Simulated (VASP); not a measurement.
# Cs2Co (Fd-3m) in VASP: single point with PBE

Aim: the single point of Cs2Co with PBE.

Program: VASP 6.6.1. These are calculated values, not measurements. Logs are shortened: lines on timing, memory, paths and dates and some standing lists are left out, and cuts for length are marked.

## 1. The cell of the first run

Symmetry: Fd-3m, No. 227, cubic system. Conventional cell: a = 9.339 Å, b = 9.339 Å, c = 9.339 Å, α = 90.00°, β = 90.00°, γ = 90.00°. Within 4.3 Å of Cs (site symmetry -3m) lie 6 Cs at 3.30 Å and 6 Co at 3.87 Å. Co (site symmetry -43m) has 12 Cs at 3.87 Å and 4 Co at 4.04 Å within 5.1 Å.

## 2. Single point, PBE, collinear spin, ferromagnetic start

INCAR

```
SYSTEM = Cs2Co
PREC = Accurate
ENCUT = 520
EDIFF = 1E-6
ISMEAR = 0
SIGMA = 0.1
LREAL = .False.
LASPH = .True.
NELM = 150
ALGO = Normal
ISIF = 2
LWAVE = .False.
LCHARG = .False.
ISPIN = 2
MAGMOM = 0 0 0 0 3 3
LORBIT = 11
LMAXMIX = 4
GGA = PE
NBANDS = 40
```

KPOINTS

```
regular mesh
0
Gamma
  4 4 4
  0 0 0
```

POSCAR

```
Cs2Co
1.0
    0.0000000000      4.6696770041      4.6696770041
    4.6696770041      0.0000000000      4.6696770041
    4.6696770041      4.6696770041      0.0000000000
Cs Co
4 2
Direct
    0.6250000000      0.6250000000      0.6250000000
    0.1250000000      0.6250000000      0.6250000000
    0.6250000000      0.6250000000      0.1250000000
    0.6250000000      0.1250000000      0.6250000000
    0.0000000000      0.0000000000      0.0000000000
    0.2500000000      0.2500000000      0.2500000000
```

Potentials or basis: VASP PAW PBE potentials, release 64 (Cs_sv, Co).

The run is started by

```bash
cat potpaw_PBE.64/Cs_sv/POTCAR potpaw_PBE.64/Co/POTCAR > POTCAR
mpirun -np 1 vasp_std > vasp.out
```

OUTCAR:

```text
SYSTEM = Cs2Co
   PREC = Accurate
   ENCUT = 520
   EDIFF = 1E-6
   ISMEAR = 0
   LREAL = .False.
   LASPH = .True.
   NELM = 150
   ISIF = 2
   ISPIN = 2
   LORBIT = 11
   GGA = PE

 ion  position               nearest neighbor table
   1  0.625  0.625  0.625-
   2  0.125  0.625  0.625-
   3  0.625  0.625  0.125-
   4  0.625  0.125  0.625-
   5  0.000  0.000  0.000-
   6  0.250  0.250  0.250-

  LATTYP: Found a face centered cubic cell.
 ALAT       =     9.3393540082

  Lattice vectors:

 A1 = (   0.0000000000,   4.6696770041,   4.6696770041)
 A2 = (   4.6696770041,   0.0000000000,   4.6696770041)
 A3 = (   4.6696770041,   4.6696770041,   0.0000000000)

Analysis of symmetry for initial positions (statically):
=====================================================================
 Subroutine PRICEL returns:
 Original cell was already a primitive cell.

 Routine SETGRP: Setting up the symmetry group for a
 face centered cubic supercell.

 Subroutine GETGRP returns: Found 48 space group operations
 (whereof 24 operations were pure point group operations)
 out of a pool of 48 trial point group operations.

The static configuration has the point symmetry T_d .
 The point group associated with its full space group is O_h .

Analysis of symmetry for dynamics (positions and initial velocities):
=====================================================================
 Subroutine PRICEL returns:
 Original cell was already a primitive cell.

 Routine SETGRP: Setting up the symmetry group for a
 face centered cubic supercell.

 Subroutine GETGRP returns: Found 48 space group operations
 (whereof 24 operations were pure point group operations)
 out of a pool of 48 trial point group operations.

The dynamic configuration has the point symmetry T_d .
 The point group associated with its full space group is O_h .

Analysis of structural, dynamic, and magnetic symmetry:
=====================================================================
 Subroutine PRICEL returns:
 Original cell was already a primitive cell.

 Routine SETGRP: Setting up the symmetry group for a
 face centered cubic supercell.

 Subroutine GETGRP returns: Found 48 space group operations
 (whereof 24 operations were pure point group operations)
 out of a pool of 48 trial point group operations.

The overall configuration has the point symmetry T_d .
 The point group associated with its full space group is O_h .

 Subroutine INISYM returns: Found 48 space group operations
 (whereof 24 operations are pure point group operations),
 and found     1 'primitive' translations

----------------------------------------------------------------------------------------

                                     Primitive cell

  volume of cell :     203.6529

  direct lattice vectors                    reciprocal lattice vectors
     0.000000000  4.669677004  4.669677004    -0.107073787  0.107073787  0.107073787
     4.669677004  0.000000000  4.669677004     0.107073787 -0.107073787  0.107073787
     4.669677004  4.669677004  0.000000000     0.107073787  0.107073787 -0.107073787

  length of vectors
     6.603920551  6.603920551  6.603920551     0.185457239  0.185457239  0.185457239

  position of ions in fractional coordinates (direct lattice)
     0.625000000  0.625000000  0.625000000
     0.125000000  0.625000000  0.625000000
     0.625000000  0.625000000  0.125000000
     0.625000000  0.125000000  0.625000000
     0.000000000  0.000000000  0.000000000
     0.250000000  0.250000000  0.250000000

  ion indices of the primitive-cell ions
   primitive index   ion index
                 1           1
                 2           2
                 3           3
                 4           4
                 5           5
                 6           6

[... 27 lines left out ...]
            Coordinates               Weight
  0.000000  0.000000  0.000000      1.000000
  0.250000  0.000000  0.000000      8.000000
  0.500000  0.000000  0.000000      4.000000
  0.250000  0.250000  0.000000      6.000000
  0.500000  0.250000  0.000000     24.000000
 -0.250000  0.250000  0.000000     12.000000
  0.500000  0.500000  0.000000      3.000000
 -0.250000  0.500000  0.250000      6.000000
   k-points           NKPTS =      8   k-points in BZ     NKDIM =      8   number of bands    NBANDS=     40
   number of dos      NEDOS =    301   number of ions     NIONS =      6
   total plane-waves  NPLWV = 125000
   dimension x,y,z NGX =    50 NGY =   50 NGZ =   50
   dimension x,y,z NGXF=   100 NGYF=  100 NGZF=  100
   ions per type =               4   2
   NGX,Y,Z   is equivalent  to a cutoff of  12.59, 12.59, 12.59 a.u.
   NGXF,Y,Z  is equivalent  to a cutoff of  25.17, 25.17, 25.17 a.u.
 SYSTEM =  Cs2Co
   PREC   = accura    normal or accurate (medium, high low for compatibility)
   ISTART =      0    job   : 0-new  1-cont  2-samecut
   ICHARG =      2    charge: 1-file 2-atom 10-const
   ISPIN  =      2    spin polarized calculation?
   LNONCOLLINEAR =      F non collinear calculations
   LSORBIT =      F    spin-orbit coupling
   LASPH  =      T    aspherical Exc in radial PAW
   ENCUT  =  520.0 eV  38.22 Ry    6.18 a.u.  12.28 12.28 12.28*2*pi/ulx,y,z
   NELM   =    150;   NELMIN=  2; NELMDL= -5     # of ELM steps
   EDIFF  = 0.1E-05   stopping-criterion for ELM
   LREAL  =      F    real-space projection
   EDIFFG = 0.1E-04   stopping-criterion for IOM
   NSW    =      0    number of steps for IOM
   IBRION =     -1    ionic relax: 0-MD 1-quasi-New 2-CG
   NFREE  =      0    steps in history (QN), initial steepest desc. (CG)
   ISIF   =      2    stress and relaxation
   ISYM   =      2    0-nonsym 1-usesym 2-fastsym
   POTIM  = 0.5000    time-step for ionic-motion
   TEBEG  =    0.0;   TEEND  =   0.0 temperature during run
   PSTRESS=    0.0 pullay stress
   NELECT =      54.0000    total number of electrons
   NUPDOWN=      -1.0000    fix difference up-down
   EMIN   =  10.00;   EMAX   =-10.00  energy-range for DOS
   EFERMI =   0.00;   METHOD = LEGACY
   ISMEAR =     0;   SIGMA  =   0.10  broadening in eV -4-tet -1-fermi 0-gaus
   EFERMI_NEDOS =   21; number of points for ismear=-14 and -15
   IALGO  =     38    algorithm
   IMIX   =      4    mixing-type and parameters
     AMIX     =   0.40;   BMIX     =  1.00
     AMIX_MAG =   1.60;   BMIX_MAG =  1.00
  volume/ion in A,a.u.               =      33.94       229.05
  Fermi-wavevector in a.u.,A,eV,Ry     =   1.051742  1.987504 15.050239  1.106161
  Thomas-Fermi vector in A             =   2.186797
   LORBIT       =     11    0 simple, 1 ext, 2 COOP (PROOUT), +10 PAW based schemes
   GGA     = PE    functional components
   LHFCALC =     F    Hartree Fock is set to
   AEXX    =    0.0000 exact exchange contribution
   IVDW    =     0    specifies the selected vdW correction
   LEPSILON=     F    determine dielectric tensor
   LRPA    =     F    only Hartree local field effects (RPA)
 spin polarized calculation
 Gauss-broadening in eV      SIGMA  =   0.10
  energy-cutoff  :      520.00
  volume of cell :      203.65
 maximum number of plane-waves:      5577
 NGX is ok and might be reduce to    50

 number of electron      54.0000007 magnetization       4.0020384

 Free energy of the ion-electron system (eV)
  ---------------------------------------------------
  ext. energy  EPLUGINS =         0.00000000
  ---------------------------------------------------
  free energy    TOTEN  =        -7.82247535 eV

  energy without entropy =       -7.76987889  energy(sigma->0) =       -7.79617712

 E-fermi :   4.2365     XC(G=0):  -9.0873

 val. band max:        4.2317918738   @ k =   0.5000   0.2500   0.0000
 cond. band min:       4.2381185258   @ k =   0.5000   0.2500   0.0000
 fundamental gap:      0.0063266520
 Fermi energy:         4.2365321688

 spin component 1

 k-point     1 :       0.0000    0.0000    0.0000
  band No.  band energies     occupation
      1     -20.5358      1.00000
      2     -19.3860      1.00000
      3     -19.3860      1.00000
      4     -19.3860      1.00000
      5     -10.0668      1.00000
      6      -7.9339      1.00000
[... 325 lines left out ...]
     38       6.7478      0.00000
     39       7.8383      0.00000
 Fermi energy:         4.2365321688

 spin component 2

 k-point     1 :       0.0000    0.0000    0.0000
  band No.  band energies     occupation
      1     -20.5393      1.00000
      2     -19.3896      1.00000
      3     -19.3896      1.00000
      4     -19.3896      1.00000
      5     -10.0640      1.00000
      6      -7.9468      1.00000
[... 325 lines left out ...]
     38       6.8509      0.00000
     39       7.9637      0.00000
 [bands above 39 left out]

------------------------ aborting loop because EDIFF is reached ----------------------------------------

  FORCE on cell =-STRESS in cart. coord.  units (eV):
  Direction    XX          YY          ZZ          XY          YZ          ZX
  --------------------------------------------------------------------------------------
  -------------------------------------------------------------------------------------
  Total        7.7202409      7.7202409      7.7202409      0.0000000      0.0000000      0.0000000
  in kB       60.7366612     60.7366612     60.7366612      0.0000000      0.0000000      0.0000000
  external PRESSURE =      60.7366612 kB  Pullay stress =       0.0000000 kB

 VOLUME and BASIS-vectors are now :
 -----------------------------------------------------------------------------
  energy-cutoff  :      520.00
  volume of cell :      203.65
      direct lattice vectors                 reciprocal lattice vectors
     0.000000000  4.669677004  4.669677004    -0.107073787  0.107073787  0.107073787
     4.669677004  0.000000000  4.669677004     0.107073787 -0.107073787  0.107073787
     4.669677004  4.669677004  0.000000000     0.107073787  0.107073787 -0.107073787

 POSITION                                       TOTAL-FORCE (eV/Angst)
 -----------------------------------------------------------------------------------
      5.83710      5.83710      5.83710         0.000000     -0.000000     -0.000000
      5.83710      3.50226      3.50226         0.000000     -0.000000     -0.000000
      3.50226      3.50226      5.83710         0.000000     -0.000000     -0.000000
      3.50226      5.83710      3.50226         0.000000     -0.000000     -0.000000
      0.00000      0.00000      0.00000        -0.000000     -0.000000     -0.000000
      2.33484      2.33484      2.33484         0.000000      0.000000      0.000000
 -----------------------------------------------------------------------------------
    total drift:                               -0.000000     -0.000000      0.000000

  FREE ENERGIE OF THE ION-ELECTRON SYSTEM (eV)
  ---------------------------------------------------
  free  energy   TOTEN  =        -7.8224753492 eV

  energy  without entropy=       -7.7698788919  energy(sigma->0) =       -7.79617712

 total charge

# of ion       s       p       d       tot
------------------------------------------
    1        1.837   4.651   0.169   6.657
    2        1.837   4.651   0.169   6.657
    3        1.837   4.651   0.169   6.657
    4        1.837   4.651   0.169   6.657
    5        0.458   0.078   7.186   7.723
    6        0.458   0.078   7.186   7.723
--------------------------------------------------
tot          8.263  18.761  15.048  42.072

 magnetization (x)

# of ion       s       p       d       tot
------------------------------------------
    1       -0.001   0.002  -0.004  -0.003
    2       -0.001   0.002  -0.004  -0.003
    3       -0.001   0.002  -0.004  -0.003
    4       -0.001   0.002  -0.004  -0.003
    5        0.036   0.005   1.935   1.976
    6        0.036   0.005   1.935   1.976
--------------------------------------------------
tot          0.068   0.016   3.856   3.940
```

It took 3.2 min on 1 thread of AMD EPYC 9R14 (Zen 4), shared host; peak memory 0.45 GiB.

What came out:

```
Free energy                                           : -7.8225 eV
Pressure                                              : 6.1 GPa
Band gap on the k mesh                                : zero (filled and empty bands overlap)
Net moment                                            : 4.00 μB per cell
Site moments                                          : Cs -0.00; Co +1.98 μB
Valence electrons inside the program's atomic spheres : Cs 6.66; Co 7.72
```

Levels at points of the mesh, in eV from the Fermi level:
Spin up:
| k point | band 25 | band 26 | band 27 | band 28 | band 29 | band 30 | band 31 | band 32 | band 33 | band 34 |
| --- | --- | --- | --- | --- | --- | --- | --- | --- | --- | --- |
| (0.00, 0.00, 0.00) | -1.69 | -1.69 | -1.69 | -0.80 | -0.77 | -0.77 | -0.77 | -0.13 | 1.09 | 1.09 |
| (0.50, 0.00, 0.00) | -1.75 | -1.73 | -1.73 | -1.57 | 0.01 | 0.30 | 0.89 | 0.89 | 1.38 | 1.38 |
| (0.50, 0.50, 0.00) | -1.72 | -1.72 | -1.65 | -1.65 | 1.00 | 1.00 | 1.00 | 1.00 | 1.15 | 1.15 |
Spin down:
```csv
k point,band 22,band 23,band 24,band 25,band 26,band 27
"(0.00, 0.00, 0.00)",-0.73,-0.73,-0.73,-0.57,-0.57,-0.57
"(0.50, 0.00, 0.00)",-0.67,-0.67,-0.49,0.09,0.09,0.17
"(0.50, 0.50, 0.00)",-0.74,-0.67,-0.67,0.09,0.09,0.33
```

Caveat: the cell stands under pressure; spin-orbit coupling is left out, which moves the levels of the heavy elements.
